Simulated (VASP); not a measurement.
Write the native input for VASP 6.6.1 that does the following.

- Task: relaxation of cell and atoms
- Functional: PBE
- Potentials or basis: VASP PAW PBE potentials, release 64 (Mg, Hf_pv)
- Cutoff: 600 eV
- k mesh: 12 × 12 × 12
- Occupations: gaussian, width 0.1 eV
- Spin: no spin polarisation
- Dipole correction: no
- Further INCAR settings: ALGO = Fast; EDIFF = 1e-06; IBRION = 2; EDIFFG = -0.01; NSW = 100; ISIF = 3

The structure of HfMg2 lies in POSCAR:

```
HfMg2
1.0
    0.0000000000      3.4680553212      3.4680553212
    3.4680553212      0.0000000000      3.4680553212
    3.4680553212      3.4680553212      0.0000000000
Mg Hf
2 1
Direct
    0.2500000000      0.2500000000      0.2500000000
    0.7500000000      0.7500000000      0.7500000000
    0.0000000000      0.0000000000      0.0000000000
```

The input as run:

INCAR

```
PREC     = Accurate       # precision mode
ENCUT    = 600            # plane-wave cutoff, eV
EDIFF    = 1E-6           # SCF threshold, eV
ISMEAR   = 0              # smearing method
SIGMA    = 0.1            # smearing width, eV
LREAL    = False          # projectors in reciprocal space
LASPH    = True           # aspherical terms in the spheres
NELM     = 80             # most SCF steps
ALGO     = Fast           # electronic algorithm
ISIF     = 3              # what is computed and relaxed
LWAVE    = False          # write WAVECAR
LCHARG   = False          # write CHGCAR
GGA      = PE             # functional
IBRION   = 2              # ionic algorithm
NSW      = 100            # ionic steps
EDIFFG   = -0.01          # ionic threshold
```

KPOINTS

```
Automatic mesh
0
Gamma
  12 12 12
```

Potentials or basis: VASP PAW PBE potentials, release 64 (Mg, Hf_pv).

Run with:

```console
$ cat potpaw_PBE.64/Mg/POTCAR potpaw_PBE.64/Hf_pv/POTCAR > POTCAR
$ mpirun -np 1 vasp_std > vasp.out
```

Results of the run:

- Relaxed volume: 27.87 Å³/atom
- Relaxed cell: a = 4.908 Å, b = 4.908 Å, c = 4.908 Å, α = 60.00°, β = 60.00°, γ = 60.00°
- Space group after relaxing (to 0.1 Å): Fm-3m (No. 225)
- Energy gained by relaxing: 0.0 meV/atom
- Ionic steps: 2
- Pressure after relaxing: 0.0 GPa
- Band gap on the k mesh: zero (bands 7 and 8 overlap by 0.40 eV)

Caveat: spin-orbit coupling is left out, which moves the levels of the heavy elements.

It took 3.7 min on 1 thread of Intel(R) Xeon(R) Platinum 8259CL CPU @ 2.50GHz (Skylake/Cascade Lake), on a shared host, peak memory 0.3 GiB.
